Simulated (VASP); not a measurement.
# Ti2H in VASP: a series of runs

The runs below take Ti2H through single point, with PBE.

All numbers are computed with VASP 6.6.1; they aren't measurements. Logs are shortened: lines on timing, memory, paths and dates and some standing lists are left out, and cuts for length are marked.

## (1) The cell of the first run

The structure is orthorhombic, space group Cmmm (No. 65). The conventional cell has a = 5.462 Å, b = 5.472 Å, c = 5.402 Å, α = 90.00°, β = 90.00°, γ = 90.00°. Within 2.5 Å of Ti (site symmetry 2) lie 2 H at 1.91 Å. Within 2.5 Å of H (site symmetry m2m) lie 4 Ti at 1.91 Å.

The cell was built from a structure type or drawn by symmetry, and may not be a known phase.

## (2) Single point, PBE

INCAR

```
ALGO = Normal ; EDIFF = 1E-6
ENCUT = 500 ; GGA = PE
GGA_COMPAT = F ; ISIF = 2
ISMEAR = 0 ; LASPH = T
LCHARG = F ; LREAL = F
LWAVE = F ; NBANDS = 34
NELM = 120 ; PREC = Accurate
SIGMA = 0.1
```

KPOINTS

```
k-points
0
Gamma
  4 4 4
```

POSCAR

```
Ti2H
1.0
    5.4015914528      0.0000000000      0.0000000000
    0.0000000000      2.7361766887      2.7309333796
    0.0000000000     -2.7361766887      2.7309333796
Ti H
4 2
Direct
    0.7482715413      0.8998423295      0.3998405679
    0.2517284587      0.3998405679      0.8998423295
    0.7482715413      0.3998405679      0.8998423295
    0.2517284587      0.8998423295      0.3998405679
    0.5000000000      0.1506198102      0.6490767750
    0.5000000000      0.6490767750      0.1506198102
```

Potentials or basis: VASP PAW PBE potentials, release 64 (Ti_sv, H).

Started as:

```sh
$ cat potpaw_PBE.64/Ti_sv/POTCAR potpaw_PBE.64/H/POTCAR > POTCAR
$ mpirun -np 1 vasp_std > vasp.out
```

OUTCAR:

```text
EDIFF = 1E-6
   ENCUT = 500
   GGA = PE
   ISIF = 2
   ISMEAR = 0
   LASPH = T
   LREAL = F
   NELM = 120
   PREC = Accurate

 ion  position               nearest neighbor table
   1  0.748  0.900  0.400-   4 2.68   4 2.72   3 2.73   3 2.73   3 2.74   3 2.74
   2  0.252  0.400  0.900-   3 2.68   3 2.72   4 2.73   4 2.73   4 2.74   4 2.74
   3  0.748  0.400  0.900-   2 2.68   2 2.72   1 2.73   1 2.73   1 2.74   1 2.74
   4  0.252  0.900  0.400-   1 2.68   1 2.72   2 2.73   2 2.73   2 2.74   2 2.74
   5  0.500  0.151  0.649-
   6  0.500  0.649  0.151-

  LATTYP: Found a base centered orthorhombic cell.
 ALAT       =     5.4618667592
 B/A-ratio  =     1.0019199696
 C/A-ratio  =     0.9889643397

  Lattice vectors:

 A1 = (   0.0000000000,   2.7361766887,   2.7309333796)
 A2 = (   0.0000000000,  -2.7361766887,   2.7309333796)
 A3 = (   5.4015914528,   0.0000000000,   0.0000000000)

Analysis of symmetry for initial positions (statically):
=====================================================================
 Subroutine PRICEL returns:
 Original cell was already a primitive cell.

 Routine SETGRP: Setting up the symmetry group for a
 base centered orthorhombic supercell.

 Subroutine GETGRP returns: Found  4 space group operations
 (whereof  4 operations were pure point group operations)
 out of a pool of  8 trial point group operations.

The static configuration has the point symmetry C_2v.

Analysis of symmetry for dynamics (positions and initial velocities):
=====================================================================
 Subroutine PRICEL returns:
 Original cell was already a primitive cell.

 Routine SETGRP: Setting up the symmetry group for a
 base centered orthorhombic supercell.

 Subroutine GETGRP returns: Found  4 space group operations
 (whereof  4 operations were pure point group operations)
 out of a pool of  8 trial point group operations.

The dynamic configuration has the point symmetry C_2v.

 Subroutine INISYM returns: Found  4 space group operations
 (whereof  4 operations are pure point group operations),
 and found     1 'primitive' translations

----------------------------------------------------------------------------------------

                                     Primitive cell

  volume of cell :      80.7248

  direct lattice vectors                    reciprocal lattice vectors
[... 93 lines left out ...]
   EDIFFG = 0.1E-04   stopping-criterion for IOM
   NSW    =      0    number of steps for IOM
   IBRION =     -1    ionic relax: 0-MD 1-quasi-New 2-CG
   NFREE  =      0    steps in history (QN), initial steepest desc. (CG)
   ISIF   =      2    stress and relaxation
   ISYM   =      2    0-nonsym 1-usesym 2-fastsym
   POTIM  = 0.5000    time-step for ionic-motion
   TEBEG  =    0.0;   TEEND  =   0.0 temperature during run
   PSTRESS=    0.0 pullay stress
   NELECT =      50.0000    total number of electrons
   NUPDOWN=      -1.0000    fix difference up-down
   EMIN   =  10.00;   EMAX   =-10.00  energy-range for DOS
   EFERMI =   0.00;   METHOD = LEGACY
   ISMEAR =     0;   SIGMA  =   0.10  broadening in eV -4-tet -1-fermi 0-gaus
   EFERMI_NEDOS =   21; number of points for ismear=-14 and -15
   IALGO  =     38    algorithm
   IMIX   =      4    mixing-type and parameters
     AMIX     =   0.40;   BMIX     =  1.00
     AMIX_MAG =   1.60;   BMIX_MAG =  1.00
  volume/ion in A,a.u.               =      13.45        90.79
  Fermi-wavevector in a.u.,A,eV,Ry     =   1.395498  2.637109 26.496180  1.947414
  Thomas-Fermi vector in A             =   2.518944
   LORBIT       =      0    0 simple, 1 ext, 2 COOP (PROOUT), +10 PAW based schemes
   GGA     = PE    functional components
   LHFCALC =     F    Hartree Fock is set to
   AEXX    =    0.0000 exact exchange contribution
   IVDW    =     0    specifies the selected vdW correction
   LEPSILON=     F    determine dielectric tensor
   LRPA    =     F    only Hartree local field effects (RPA)
 non-spin polarized calculation
 Gauss-broadening in eV      SIGMA  =   0.10
  energy-cutoff  :      500.00
  volume of cell :       80.72
 maximum number of plane-waves:      2080
 NGX is ok and might be reduce to    40
   NGX = 19   NGY = 15   NGZ = 15

 number of electron      50.0000005 magnetization

 Free energy of the ion-electron system (eV)
  ---------------------------------------------------
  ext. energy  EPLUGINS =         0.00000000
  ---------------------------------------------------
  free energy    TOTEN  =       -36.02806284 eV

  energy without entropy =      -36.00434790  energy(sigma->0) =      -36.01620537

 E-fermi :   6.9723     XC(G=0): -10.9849

 val. band max:        6.9654640085   @ k =   0.5000   0.2500  -0.0000
 cond. band min:       7.0029722473   @ k =   0.2500  -0.2500   0.2500
 fundamental gap:      0.0375082388
 Fermi energy:         6.9722613685

 k-point     1 :       0.0000    0.0000    0.0000
  band No.  band energies     occupation
      1     -49.6195      2.00000
      2     -49.5201      2.00000
      3     -49.4509      2.00000
      4     -49.3596      2.00000
      5     -26.2321      2.00000
      6     -26.1299      2.00000
[... 766 lines left out ...]
     33       9.5937      0.00000
     34       9.8251      0.00000

------------------------ aborting loop because EDIFF is reached ----------------------------------------

  FORCE on cell =-STRESS in cart. coord.  units (eV):
  Direction    XX          YY          ZZ          XY          YZ          ZX
  --------------------------------------------------------------------------------------
  -------------------------------------------------------------------------------------
  Total       -0.1715677     -0.1606875     -0.0819665      0.0000000      0.0000000      0.0000000
  in kB       -3.4051734     -3.1892283     -1.6268215      0.0000000      0.0000000      0.0000000
  external PRESSURE =      -2.7404077 kB  Pullay stress =       0.0000000 kB

 VOLUME and BASIS-vectors are now :
 -----------------------------------------------------------------------------
  energy-cutoff  :      500.00
  volume of cell :       80.72
      direct lattice vectors                 reciprocal lattice vectors
     5.401591453  0.000000000  0.000000000     0.185130625  0.000000000  0.000000000
     0.000000000  2.736176689  2.730933380     0.000000000  0.182736737  0.183087586
     0.000000000 -2.736176689  2.730933380     0.000000000 -0.182736737  0.183087586

 POSITION                                       TOTAL-FORCE (eV/Angst)
 -----------------------------------------------------------------------------------
      4.04186      1.36809      3.54935         0.016932     -0.000050      0.000166
      1.35973     -1.36809      3.54935        -0.016932      0.000050      0.000166
      4.04186     -1.36809      3.54935         0.016932      0.000050      0.000166
      1.35973      1.36809      3.54935        -0.016932     -0.000050      0.000166
      2.70080     -1.36387      2.18392         0.000000     -0.001645     -0.000333
      2.70080      1.36387      2.18392         0.000000      0.001645     -0.000333
 -----------------------------------------------------------------------------------
    total drift:                               -0.000000     -0.000006      0.000560

  FREE ENERGIE OF THE ION-ELECTRON SYSTEM (eV)
  ---------------------------------------------------
  free  energy   TOTEN  =       -36.0280628404 eV

  energy  without entropy=      -36.0043479037  energy(sigma->0) =      -36.01620537
```

OSZICAR:

```text
N       E                     dE             d eps       ncg     rms          rms(c)
DAV:   1     0.645536004353E+03    0.64554E+03   -0.25014E+04  1428   0.175E+03
DAV:   2     0.418434520513E+02   -0.60369E+03   -0.58974E+03  1436   0.540E+02
DAV:   3    -0.311055289838E+02   -0.72949E+02   -0.69884E+02  2330   0.165E+02
DAV:   4    -0.401894213524E+02   -0.90839E+01   -0.88606E+01  2180   0.525E+01
DAV:   5    -0.406496488682E+02   -0.46023E+00   -0.45922E+00  2264   0.106E+01    0.176E+01
DAV:   6    -0.359311125696E+02    0.47185E+01   -0.20650E+01  1910   0.330E+01    0.459E+00
DAV:   7    -0.359755939920E+02   -0.44481E-01   -0.15911E+00  2080   0.668E+00    0.291E+00
DAV:   8    -0.360257750233E+02   -0.50181E-01   -0.29479E-01  2066   0.454E+00    0.712E-01
DAV:   9    -0.360273815851E+02   -0.16066E-02   -0.56211E-02  2104   0.185E+00    0.296E-01
DAV:  10    -0.360280361895E+02   -0.65460E-03   -0.74770E-03  2054   0.554E-01    0.101E-01
DAV:  11    -0.360280803261E+02   -0.44137E-04   -0.48231E-04  2056   0.177E-01    0.578E-02
DAV:  12    -0.360280642215E+02    0.16105E-04   -0.59640E-05  1892   0.603E-02    0.198E-02
DAV:  13    -0.360280625563E+02    0.16652E-05   -0.20833E-05  2032   0.307E-02    0.465E-03
DAV:  14    -0.360280628404E+02   -0.28401E-06   -0.16092E-06  1232   0.122E-02
   1 F= -.36028063E+02 E0= -.36016205E+02  d E =-.237149E-01
```

It took 40 s on 1 thread of Intel Xeon Platinum 8124M at 3.00GHz (Skylake/Cascade Lake), shared host; peak memory 0.19 GiB.

What came out:

```yaml
Free_energy: -36.0281 eV
Pressure: -0.3 GPa
Largest_force: 0.017 eV/Å
Band_gap_on_the_k_mesh: zero (bands 25 and 26 overlap by 1.03 eV)
```

Forces on the atoms (eV/Å):
```
Ti   0.017  0.000  0.000
Ti  -0.017  0.000  0.000
Ti   0.017  0.000  0.000
Ti  -0.017  0.000  0.000
H    0.000 -0.002  0.000
H    0.000  0.002  0.000
```

Caveat: the k points lie up to 0.41 Å⁻¹ apart, too coarse for converged energies and pressures of a metal.

## (3) Single point, PBE, collinear spin

INCAR

```
PREC = Accurate
ENCUT = 500
EDIFF = 1E-6
ISMEAR = 0
SIGMA = 0.1
LREAL = False
LASPH = True
NELM = 200
ALGO = Normal
ISIF = 2
LWAVE = False
LCHARG = True
ISPIN = 2
MAGMOM = 1 1 0
LORBIT = 11
LMAXMIX = 4
GGA = PE
LELF = True
LVHAR = True
NBANDS = 24
GGA_COMPAT = False
```

KPOINTS

```
Automatic mesh
0
Gamma
  6 6 4
```

POSCAR

```
Ti2H
1.0
    2.7309333796      0.0000000000      0.0000000000
    0.0000000000      2.7361766887      0.0000000000
    0.0000000000      0.0000000000      5.4015914528
Ti H
2 1
Direct
    0.5000000000      0.5000000000      0.2517284587
    0.5000000000      0.5000000000      0.7482715413
    0.0000000000      0.5000000000      0.5000000000
```

Potentials or basis: VASP PAW PBE potentials, release 64 (Ti_sv, H).

Started as:

```sh
$ cat potpaw_PBE.64/Ti_sv/POTCAR potpaw_PBE.64/H/POTCAR > POTCAR
$ mpirun -np 1 vasp_std > vasp.out
```

It took 69 s on 1 thread of Intel Xeon Platinum 8124M at 3.00GHz (Skylake/Cascade Lake), shared host; peak memory 0.19 GiB.

Results (log left out):

```
Free energy                                           : -17.9710 eV
Pressure                                              : 0.3 GPa
Largest force                                         : 0.031 eV/Å
Net moment                                            : 0.76 μB per cell
Site moments                                          : Ti +0.29; H -0.00 μB
Valence electrons inside the program's atomic spheres : Ti 10.34; H 0.59
```

Forces on the atoms (eV/Å):
```
Ti   0.000  0.000 -0.031
Ti   0.000  0.000  0.031
H    0.000  0.000  0.000
```

Stress tensor (GPa, compression positive):
```
 1.93  0.00  0.00
 0.00 -1.36  0.00
 0.00  0.00  0.40
```

Levels at points of the mesh, in eV from the Fermi level:
Spin up:
| k point | band 11 | band 12 | band 13 | band 14 | band 15 | band 16 |
| --- | --- | --- | --- | --- | --- | --- |
| (0.00, 0.00, 0.00) | -2.15 | -1.40 | -1.07 | -0.77 | 1.50 | 1.69 |
| (0.50, 0.00, 0.00) | -1.29 | -0.74 | -0.28 | 1.63 | 1.69 | 2.10 |
| (0.00, 0.50, 0.00) | -0.78 | -0.67 | -0.63 | 1.54 | 1.78 | 1.87 |
| (0.50, 0.50, 0.00) | -1.09 | -1.04 | -0.56 | 1.63 | 1.99 | 2.26 |
| (0.00, 0.00, 0.50) | -1.57 | -1.13 | -0.86 | -0.45 | 2.20 | 2.41 |
| (0.50, 0.00, 0.50) | -1.02 | -0.93 | 0.33 | 0.72 | 1.87 | 1.94 |
| (0.00, 0.50, 0.50) | -1.54 | -1.26 | -0.08 | 0.69 | 1.96 | 1.99 |
| (0.50, 0.50, 0.50) | -1.79 | -0.03 | -0.01 | 0.14 | 1.28 | 1.68 |
Spin down:
| k point | band 10 | band 11 | band 12 | band 13 | band 14 | band 15 |
| --- | --- | --- | --- | --- | --- | --- |
| (0.00, 0.00, 0.00) | -2.47 | -1.77 | -1.01 | -0.73 | -0.27 | 1.65 |
| (0.50, 0.00, 0.00) | -1.90 | -1.10 | -0.38 | 0.16 | 1.81 | 1.88 |
| (0.00, 0.50, 0.00) | -2.40 | -0.50 | -0.39 | -0.12 | 1.76 | 1.97 |
| (0.50, 0.50, 0.00) | -2.37 | -0.92 | -0.83 | -0.31 | 1.86 | 2.17 |
| (0.00, 0.00, 0.50) | -4.08 | -1.18 | -0.62 | -0.43 | -0.16 | 2.35 |
| (0.50, 0.00, 0.50) | -1.44 | -0.64 | -0.52 | 0.58 | 0.98 | 2.06 |
| (0.00, 0.50, 0.50) | -1.78 | -1.38 | -0.79 | 0.34 | 0.95 | 2.15 |
| (0.50, 0.50, 0.50) | -1.80 | -1.59 | 0.17 | 0.17 | 0.33 | 1.54 |

Caveat: the k points lie up to 0.38 Å⁻¹ apart.

## (4) Single point, PBE

INCAR

```
ALGO = Normal ; EDIFF = 1E-6
ENCUT = 500 ; GGA = PE
GGA_COMPAT = F ; ISIF = 2
ISMEAR = 0 ; LASPH = T
LCHARG = T ; LELF = T
LREAL = F ; LVHAR = T
LWAVE = F ; NBANDS = 20
NELM = 120 ; PREC = Accurate
SIGMA = 0.1
```

KPOINTS

```
k-points
0
Gamma
  16 16 10
```

POSCAR

```
Ti2H
1.0
    2.7531519607      0.0000000000      0.0000000000
    0.0000000000      2.6987939315      0.0000000000
    0.0000000000      0.0000000000      5.4165374214
Ti H
2 1
Direct
    0.5000000000      0.5000000000      0.2531283916
    0.5000000000      0.5000000000      0.7468716084
    0.0000000000      0.5000000000      0.5000000000
```

Started as:

```sh
$ cat potpaw_PBE.64/Ti_sv/POTCAR potpaw_PBE.64/H/POTCAR > POTCAR
$ mpirun -np 1 vasp_std > vasp.out
```

It took 2.9 min on 1 thread of Intel Xeon Platinum 8124M at 3.00GHz (Skylake/Cascade Lake), shared host; peak memory 0.41 GiB.

It converged, with:

```
Free energy            : -18.0084 eV
Pressure               : -0.2 GPa
Largest force          : 0.009 eV/Å
Band gap on the k mesh : zero (an odd number of electrons rules out a gap without spin polarisation)
```

Forces on the atoms (eV/Å):
```
Ti   0.000  0.000 -0.009
Ti   0.000  0.000  0.009
H    0.000  0.000  0.000
```

Levels at points of the mesh, in eV from the Fermi level:
| k point | band 10 | band 11 | band 12 | band 13 | band 14 | band 15 | band 16 | band 17 |
| --- | --- | --- | --- | --- | --- | --- | --- | --- |
| (0.00, 0.00, 0.00) | -2.58 | -2.00 | -1.21 | -0.95 | -0.55 | 1.50 | 1.91 | 3.43 |
| (0.50, 0.00, 0.00) | -2.10 | -1.25 | -0.61 | -0.17 | 1.73 | 1.94 | 2.29 | 2.35 |
| (0.00, 0.50, 0.00) | -2.50 | -0.53 | -0.47 | -0.31 | 1.74 | 1.76 | 1.91 | 1.93 |
| (0.50, 0.50, 0.00) | -2.48 | -1.09 | -0.97 | -0.40 | 1.80 | 2.12 | 2.28 | 4.46 |
| (0.00, 0.00, 0.50) | -4.22 | -1.40 | -0.88 | -0.66 | -0.34 | 2.17 | 2.55 | 2.59 |
| (0.50, 0.00, 0.50) | -1.53 | -0.92 | -0.81 | 0.39 | 0.79 | 2.10 | 2.18 | 2.77 |
| (0.00, 0.50, 0.50) | -1.85 | -1.44 | -0.93 | 0.18 | 0.89 | 1.93 | 1.98 | 2.52 |
| (0.50, 0.50, 0.50) | -1.93 | -1.70 | -0.02 | 0.18 | 0.18 | 1.40 | 1.85 | 4.50 |

## (5) Summary

| spin | cell | k mesh | gap on the mesh (eV) | pressure (GPa) | largest force (eV/Å) |
| --- | --- | --- | --- | --- | --- |
| off | a = 5.402, b = 3.866, c = 3.866 Å, angles 90.1, 90.0, 90.0°, 6 atoms, atomic positions A | 4 × 4 × 4 | none | -0.3 | 0.02 |
| collinear | a = 2.731, b = 2.736, c = 5.402 Å, 3 atoms, atomic positions B | 6 × 6 × 4 | none | 0.3 | 0.03 |
| off | a = 2.753, b = 2.699, c = 5.417 Å, 3 atoms, atomic positions B | 16 × 16 × 10 | none | -0.2 | 0.01 |

Alike in all rows: task single point; level PBE; potentials or basis VASP PAW PBE potentials, release 64 (Ti_sv, H); cutoff (eV) 500; smearing gaussian 0.1 eV.

Caveats: some runs use coarse meshes.

Total energies depend on the potentials used, so only differences within one code and one set of settings carry meaning.
